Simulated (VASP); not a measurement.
# Cd32O31 (a cell with a defect) in VASP: single point with PBEsol

Aim: the single point of Cd32O31 (a cell with a defect) with PBEsol.

All numbers are computed with VASP 6.6.1; they aren't measurements. Logs are shortened: lines on timing, memory, paths and dates and some standing lists are left out, and cuts for length are marked.

**1. The cell of the first run**

The cell holds a defect, 63 atoms: a = 9.381 Å, b = 9.381 Å, c = 9.381 Å, α = 90.00°, β = 90.00°, γ = 90.00°.

**2. Single point, PBEsol**

File INCAR:

```
SYSTEM = Cd32O31
PREC = Accurate ; ENCUT = 520
EDIFF = 1E-6 ; ISMEAR = -1
SIGMA = 0.05 ; LREAL = Auto
LASPH = .TRUE. ; NELM = 120
ALGO = Normal ; ISIF = 2
LWAVE = .FALSE. ; LCHARG = .FALSE.
GGA = PS ; NELECT = 568.0
ISYM = 0 ; NBANDS = 322
GGA_COMPAT = .FALSE.
```

File KPOINTS:

```
Automatic mesh
0
Gamma
  1 1 1
  0.25 0.25 0.25
```

File POSCAR:

```
Cd32O31
1.0
    9.3811470000      0.0000000000      0.0000000000
    0.0000000000      9.3811470000      0.0000000000
    0.0000000000      0.0000000000      9.3811470000
O Cd
31 32
Direct
    0.2499070000      0.0003430000      0.0000170000
    0.2498290000      0.0002870000      0.4999170000
    0.2501050000      0.5001590000      0.9999630000
    0.7498850000      0.0002220000      0.9998870000
    0.7499520000      0.0003200000      0.4998620000
    0.7498340000      0.5004010000      0.9998420000
    0.7499430000      0.5002210000      0.4999310000
    0.0014060000      0.2518380000      0.9997470000
    0.0063320000      0.2568190000      0.4998480000
    0.0017940000      0.7487420000      0.0000450000
    0.0062500000      0.7437380000      0.4998790000
    0.4983120000      0.2520290000      0.9999120000
    0.4935180000      0.2565920000      0.4998790000
    0.4982540000      0.7488450000      0.9999540000
    0.4936310000      0.7440120000      0.5000030000
    0.0015400000      0.0002350000      0.2516010000
    0.0016740000      0.0002760000      0.7481520000
    0.0059870000      0.5001790000      0.2559650000
    0.0062870000      0.5002910000      0.7437810000
    0.4980360000      0.0003020000      0.2515710000
    0.4982400000      0.0003120000      0.7482470000
    0.4936870000      0.5003080000      0.2562380000
    0.4936900000      0.5003600000      0.7434130000
    0.2498570000      0.2568110000      0.2562660000
    0.2499670000      0.2565330000      0.7436200000
    0.2499520000      0.7437610000      0.2563850000
    0.2499300000      0.7438120000      0.7435240000
    0.7498460000      0.2518870000      0.2515180000
    0.7498260000      0.2518610000      0.7482030000
    0.7499050000      0.7487860000      0.2515450000
    0.7500310000      0.7487790000      0.7482700000
    0.9993040000      0.0003370000      0.9998900000
    0.9990830000      0.0002420000      0.4998920000
    0.9991130000      0.5002540000      0.9998940000
    0.9919030000      0.5003040000      0.4998760000
    0.5005340000      0.0003280000      0.9998930000
    0.5007430000      0.0003490000      0.4999630000
    0.5007800000      0.5004050000      0.9999570000
    0.5079470000      0.5002850000      0.4998500000
    0.2498850000      0.2494280000      0.9998950000
    0.2499750000      0.2423190000      0.4999580000
    0.2499810000      0.7511090000      0.9999490000
    0.2499390000      0.7582640000      0.4999440000
    0.7499100000      0.2497200000      0.9998890000
    0.7498560000      0.2494840000      0.4998680000
    0.7499470000      0.7509360000      0.9999350000
    0.7499640000      0.7511300000      0.4999200000
    0.2498440000      0.0002860000      0.2491150000
    0.2499780000      0.0003120000      0.7507560000
    0.2498730000      0.5002930000      0.2419440000
    0.2499660000      0.5002030000      0.7579930000
    0.7498610000      0.0003210000      0.2492990000
    0.7499590000      0.0002710000      0.7505180000
    0.7498420000      0.5002730000      0.2490410000
    0.7500180000      0.5003280000      0.7507210000
    0.9996140000      0.2499670000      0.2496190000
    0.9996200000      0.2500220000      0.7500910000
    0.9996380000      0.7504990000      0.2496740000
    0.9997160000      0.7505130000      0.7502150000
    0.5001140000      0.2500450000      0.2496180000
    0.5002300000      0.2500330000      0.7501830000
    0.5002040000      0.7506150000      0.2496920000
    0.5001980000      0.7505330000      0.7501730000
```

Potentials or basis: VASP PAW PBE potentials, release 64 (O, Cd).

Run with:

```console
$ cat potpaw_PBE.64/O/POTCAR potpaw_PBE.64/Cd/POTCAR > POTCAR
$ mpirun -np 1 vasp_std > vasp.out
```

OUTCAR:

```text
SYSTEM = Cd32O31
   PREC = Accurate
   ENCUT = 520
   EDIFF = 1E-6
   ISMEAR = -1
   LREAL = Auto
   LASPH = .TRUE.
   NELM = 120
   ISIF = 2
   GGA = PS
   NELECT = 568.0
   ISYM = 0

 ion  position               nearest neighbor table
   1  0.250  0.000  0.000-  40 2.34  48 2.34  42 2.34  49 2.34  32 2.35  36 2.35
   2  0.250  0.000  0.500-  43 2.27  41 2.27  33 2.35  48 2.35  49 2.35  37 2.35
   3  0.250  0.500  1.000-  51 2.27  50 2.27  38 2.35  40 2.35  42 2.35  34 2.35
   4  0.750  0.000  1.000-  46 2.34  36 2.34  53 2.34  52 2.34  32 2.34  44 2.34
   5  0.750  0.000  0.500-  33 2.34  45 2.34  47 2.34  37 2.34  52 2.35  53 2.35
   6  0.750  0.500  1.000-  38 2.34  55 2.34  54 2.34  34 2.34  46 2.35  44 2.35
[... 75 lines left out ...]
  57  1.000  0.250  0.750-   8 2.34  17 2.34  29 2.34   9 2.35  19 2.35  25 2.35  53 3.31  32 3.31
                            44 3.31  55 3.32  33 3.32  45 3.32  34 3.32  49 3.32  40 3.32  41 3.32
  58  1.000  0.750  0.250-  10 2.34  30 2.34  16 2.34  11 2.35  18 2.35  26 2.35  46 3.31  52 3.31
                            32 3.31  47 3.32  33 3.32  48 3.32  54 3.32  34 3.32  42 3.32  35 3.32
  59  1.000  0.751  0.750-  31 2.34  17 2.34  10 2.34  19 2.35  27 2.35  11 2.35  46 3.31  32 3.31
                            53 3.31  55 3.32  34 3.32  42 3.32  47 3.32  33 3.32  49 3.32  43 3.32
  60  0.500  0.250  0.250-  12 2.34  28 2.34  20 2.34  22 2.35  13 2.35  24 2.35  36 3.31  52 3.31
                            44 3.31  40 3.32  54 3.32  45 3.32  38 3.32  48 3.32  37 3.32  39 3.32
  61  0.500  0.250  0.750-  29 2.34  21 2.34  12 2.34  25 2.35  13 2.35  23 2.35  44 3.31  36 3.31
                            53 3.31  37 3.32  45 3.32  49 3.32  40 3.32  55 3.32  38 3.32  51 3.32
  62  0.500  0.751  0.250-  20 2.34  30 2.34  14 2.34  26 2.35  22 2.35  15 2.35  52 3.31  46 3.31
                            36 3.31  38 3.32  42 3.32  54 3.32  47 3.32  37 3.32  48 3.32  39 3.32
  63  0.500  0.751  0.750-  21 2.34  14 2.34  31 2.34  15 2.35  23 2.35  27 2.35  53 3.31  46 3.31
                            36 3.31  38 3.32  42 3.32  49 3.32  47 3.32  55 3.32  37 3.32  43 3.32

IMPORTANT INFORMATION: All symmetrisations will be switched off!
NOSYMM: (Re-)initialisation of all symmetry stuff for point group C_1.

----------------------------------------------------------------------------------------

                                     Primitive cell

  volume of cell :     825.5965

  direct lattice vectors                    reciprocal lattice vectors
     9.381147000  0.000000000  0.000000000     0.106596773  0.000000000  0.000000000
     0.000000000  9.381147000  0.000000000     0.000000000  0.106596773  0.000000000
     0.000000000  0.000000000  9.381147000     0.000000000  0.000000000  0.106596773

  length of vectors
     9.381147000  9.381147000  9.381147000     0.106596773  0.106596773  0.106596773

  position of ions in fractional coordinates (direct lattice)
     0.249907000  0.000343000  0.000017000
     0.249829000  0.000287000  0.499917000
     0.250105000  0.500159000  0.999963000
     0.749885000  0.000222000  0.999887000
     0.749952000  0.000320000  0.499862000
     0.749834000  0.500401000  0.999842000
[... 55 lines left out ...]
     0.500204000  0.750615000  0.249692000
     0.500198000  0.750533000  0.750173000

  ion indices of the primitive-cell ions
   primitive index   ion index
                 1           1
                 2           2
                 3           3
                 4           4
                 5           5
                 6           6
[... 55 lines left out ...]
                62          62
                63          63

----------------------------------------------------------------------------------------

 KPOINTS: Automatic mesh

Automatic generation of k-mesh.
 Grid dimensions read from file:
 generate k-points for:    1    1    1

 Generating k-lattice:

  Cartesian coordinates                     Fractional coordinates (reciprocal lattice)
     0.106596773  0.000000000  0.000000000     1.000000000  0.000000000  0.000000000
     0.000000000  0.106596773  0.000000000     0.000000000  1.000000000  0.000000000
     0.000000000  0.000000000  0.106596773     0.000000000  0.000000000  1.000000000

  Length of vectors
     0.106596773  0.106596773  0.106596773

  Shift w.r.t. Gamma in fractional coordinates (k-lattice)
     0.250000000  0.250000000  0.250000000

 Subroutine IBZKPT returns following result:
 ===========================================

 Found      4 irreducible k-points:

 Following reciprocal coordinates:
            Coordinates               Weight
  0.250000  0.250000  0.250000      2.000000
 -0.250000  0.250000  0.250000      2.000000
 -0.250000 -0.250000  0.250000      2.000000
  0.250000 -0.250000  0.250000      2.000000
   k-points           NKPTS =      4   k-points in BZ     NKDIM =      4   number of bands    NBANDS=    322
   number of dos      NEDOS =    301   number of ions     NIONS =     63
   total plane-waves  NPLWV = 343000
   dimension x,y,z NGX =    70 NGY =   70 NGZ =   70
   dimension x,y,z NGXF=   140 NGYF=  140 NGZF=  140
   ions per type =              31  32
   NGX,Y,Z   is equivalent  to a cutoff of  12.40, 12.40, 12.40 a.u.
   NGXF,Y,Z  is equivalent  to a cutoff of  24.81, 24.81, 24.81 a.u.
 SYSTEM =  Cd32O31
   PREC   = accura    normal or accurate (medium, high low for compatibility)
   ISTART =      0    job   : 0-new  1-cont  2-samecut
   ICHARG =      2    charge: 1-file 2-atom 10-const
   ISPIN  =      1    spin polarized calculation?
   LNONCOLLINEAR =      F non collinear calculations
   LSORBIT =      F    spin-orbit coupling
   LASPH  =      T    aspherical Exc in radial PAW
   ENCUT  =  520.0 eV  38.22 Ry    6.18 a.u.  17.44 17.44 17.44*2*pi/ulx,y,z
   NELM   =    120;   NELMIN=  2; NELMDL= -5     # of ELM steps
   EDIFF  = 0.1E-05   stopping-criterion for ELM
   LREAL  =      T    real-space projection
   EDIFFG = 0.1E-04   stopping-criterion for IOM
   NSW    =      0    number of steps for IOM
   IBRION =     -1    ionic relax: 0-MD 1-quasi-New 2-CG
   NFREE  =      0    steps in history (QN), initial steepest desc. (CG)
   ISIF   =      2    stress and relaxation
   ISYM   =      0    0-nonsym 1-usesym 2-fastsym
   POTIM  = 0.5000    time-step for ionic-motion
   TEBEG  =    0.0;   TEEND  =   0.0 temperature during run
   PSTRESS=    0.0 pullay stress
   NELECT =     568.0000    total number of electrons
   NUPDOWN=      -1.0000    fix difference up-down
   EMIN   =  10.00;   EMAX   =-10.00  energy-range for DOS
   EFERMI =   0.00;   METHOD = LEGACY
   ISMEAR =    -1;   SIGMA  =   0.05  broadening in eV -4-tet -1-fermi 0-gaus
   EFERMI_NEDOS =   21; number of points for ismear=-14 and -15
   IALGO  =     38    algorithm
   IMIX   =      4    mixing-type and parameters
     AMIX     =   0.40;   BMIX     =  1.00
     AMIX_MAG =   1.60;   BMIX_MAG =  1.00
  volume/ion in A,a.u.               =      13.10        88.43
  Fermi-wavevector in a.u.,A,eV,Ry     =   1.445223  2.731076 28.418092  2.088671
  Thomas-Fermi vector in A             =   2.563430
   LORBIT       =      0    0 simple, 1 ext, 2 COOP (PROOUT), +10 PAW based schemes
   GGA     = PS    functional components
   LHFCALC =     F    Hartree Fock is set to
   AEXX    =    0.0000 exact exchange contribution
   IVDW    =     0    specifies the selected vdW correction
   LEPSILON=     F    determine dielectric tensor
   LRPA    =     F    only Hartree local field effects (RPA)
 non-spin polarized calculation
  energy-cutoff  :      520.00
  volume of cell :      825.60
 maximum number of plane-waves:     22259
 NGX is ok and might be reduce to    70

 number of electron     567.9999659 magnetization

 Free energy of the ion-electron system (eV)
  ---------------------------------------------------
  ext. energy  EPLUGINS =         0.00000000
  ---------------------------------------------------
  free energy    TOTEN  =      -269.66787825 eV

  energy without entropy =     -269.66652448  energy(sigma->0) =     -269.66720136

 E-fermi :   2.1163     XC(G=0): -11.8982

 val. band max:        1.6939273158   @ k =   0.2500  -0.2500   0.2500
 cond. band min:       2.4756793317   @ k =  -0.2500   0.2500   0.2500
 fundamental gap:      0.7817520159
 Fermi energy:         2.1162960485

 k-point     1 :       0.2500    0.2500    0.2500
  band No.  band energies     occupation
      1     -15.3790      2.00000
      2     -15.1663      2.00000
      3     -15.1661      2.00000
      4     -15.1331      2.00000
      5     -14.9732      2.00000
      6     -14.9715      2.00000
[... 288 lines left out ...]
    295       5.9012      0.00000
    296       6.2182      0.00000

 k-point     2 :      -0.2500    0.2500    0.2500
  band No.  band energies     occupation
      1     -15.3790      2.00000
      2     -15.1662      2.00000
      3     -15.1659      2.00000
      4     -15.1334      2.00000
      5     -14.9739      2.00000
      6     -14.9713      2.00000
[... 288 lines left out ...]
    295       5.9013      0.00000
    296       6.2184      0.00000

 k-point     3 :      -0.2500   -0.2500    0.2500
  band No.  band energies     occupation
      1     -15.3790      2.00000
      2     -15.1663      2.00000
      3     -15.1659      2.00000
      4     -15.1334      2.00000
      5     -14.9736      2.00000
      6     -14.9713      2.00000
[... 288 lines left out ...]
    295       5.9015      0.00000
    296       6.2182      0.00000

 k-point     4 :       0.2500   -0.2500    0.2500
  band No.  band energies     occupation
      1     -15.3790      2.00000
      2     -15.1663      2.00000
      3     -15.1659      2.00000
      4     -15.1334      2.00000
      5     -14.9736      2.00000
      6     -14.9713      2.00000
[... 288 lines left out ...]
    295       5.9014      0.00000
    296       6.2181      0.00000
 [bands above 296 left out]

------------------------ aborting loop because EDIFF is reached ----------------------------------------

  FORCE on cell =-STRESS in cart. coord.  units (eV):
  Direction    XX          YY          ZZ          XY          YZ          ZX
  --------------------------------------------------------------------------------------
  -------------------------------------------------------------------------------------
  Total       -8.4785149     -8.5573200     -8.5236201      0.0041764     -0.0004377     -0.0007994
  in kB      -16.4536610    -16.6065927    -16.5411935      0.0081049     -0.0008493     -0.0015514
  external PRESSURE =     -16.5338157 kB  Pullay stress =       0.0000000 kB

 VOLUME and BASIS-vectors are now :
 -----------------------------------------------------------------------------
  energy-cutoff  :      520.00
  volume of cell :      825.60
      direct lattice vectors                 reciprocal lattice vectors
     9.381147000  0.000000000  0.000000000     0.106596773  0.000000000  0.000000000
     0.000000000  9.381147000  0.000000000     0.000000000  0.106596773  0.000000000
     0.000000000  0.000000000  9.381147000     0.000000000  0.000000000  0.106596773

 POSITION                                       TOTAL-FORCE (eV/Angst)
 -----------------------------------------------------------------------------------
      2.34441      0.00322      0.00016        -0.001029      0.000242     -0.002559
      2.34368      0.00269      4.68979         0.000218      0.001323     -0.001296
      2.34627      4.69207      9.38080        -0.003787      0.004517     -0.000905
      7.03478      0.00208      9.38009         0.001783      0.004598      0.000933
      7.03541      0.00300      4.68928         0.000110      0.002206      0.000590
      7.03430      4.69434      9.37966         0.003378      0.000909     -0.001382
[... 55 lines left out ...]
      4.69249      7.04163      2.34240        -0.004623     -0.004179      0.005200
      4.69243      7.04086      7.03748        -0.001700     -0.001417     -0.002359
 -----------------------------------------------------------------------------------
    total drift:                               -0.008233      0.053548     -0.014327

  FREE ENERGIE OF THE ION-ELECTRON SYSTEM (eV)
  ---------------------------------------------------
  free  energy   TOTEN  =      -269.6678782452 eV

  energy  without entropy=     -269.6665244807  energy(sigma->0) =     -269.66720136
```

Wall time 74 min (1 thread of Intel Xeon 8259CL, shared host); peak memory 1.1 GiB.

Results:

- Free energy: -269.6679 eV
- Largest force: 0.053 eV/Å

Forces on the atoms (eV/Å):
```
O   -0.001  0.000 -0.003
O    0.000  0.001 -0.001
O   -0.004  0.005 -0.001
O    0.002  0.005  0.001
O    0.000  0.002  0.001
O    0.003  0.001 -0.001
O   -0.001  0.004 -0.001
O   -0.002 -0.006  0.005
O   -0.031 -0.035  0.003
O   -0.011  0.004 -0.004
O   -0.030  0.036  0.001
O    0.008 -0.011 -0.001
O    0.034 -0.032  0.000
O    0.004  0.000 -0.003
O    0.032  0.032 -0.004
O   -0.004  0.003 -0.006
O   -0.009  0.000  0.009
O   -0.026  0.003 -0.028
O   -0.033 -0.002  0.028
O    0.012  0.001 -0.007
O    0.008 -0.001  0.008
O    0.030  0.002 -0.030
O    0.028 -0.003  0.040
O    0.000 -0.036 -0.034
O   -0.002 -0.029  0.034
O   -0.001  0.036 -0.037
O   -0.001  0.039  0.036
O    0.001 -0.011 -0.008
O    0.005 -0.008  0.010
O    0.000  0.006 -0.010
O   -0.001  0.005  0.012
Cd  -0.005 -0.005 -0.001
Cd   0.004  0.002  0.000
Cd   0.003  0.002  0.002
Cd   0.035 -0.003 -0.001
Cd   0.003  0.003  0.002
Cd  -0.004 -0.004 -0.004
Cd  -0.003 -0.003 -0.004
Cd  -0.034  0.002  0.001
Cd   0.001  0.003  0.002
Cd  -0.005  0.032 -0.003
Cd  -0.001 -0.004  0.000
Cd   0.002 -0.034  0.001
Cd  -0.002 -0.004  0.000
Cd   0.003  0.001  0.000
Cd   0.003  0.003 -0.001
Cd  -0.003 -0.005 -0.001
Cd   0.000 -0.001  0.005
Cd  -0.003 -0.005 -0.002
Cd  -0.002 -0.001  0.034
Cd   0.003  0.000 -0.036
Cd  -0.002  0.000 -0.005
Cd   0.000  0.001  0.003
Cd   0.003  0.003  0.005
Cd  -0.004 -0.002 -0.003
Cd   0.003  0.005  0.002
Cd   0.004  0.002 -0.004
Cd   0.003 -0.004  0.001
Cd   0.004 -0.001 -0.002
Cd  -0.004  0.002  0.002
Cd  -0.006  0.006 -0.003
Cd  -0.005 -0.004  0.005
Cd  -0.002 -0.001 -0.002
```

Caveat: the cell carries a net charge on a neutralising background, which shifts energy and pressure; the cell is charged against a uniform background, so pressure and absolute levels hang on convention; the PAW data sets were made with another functional, which shifts forces and pressure a little.
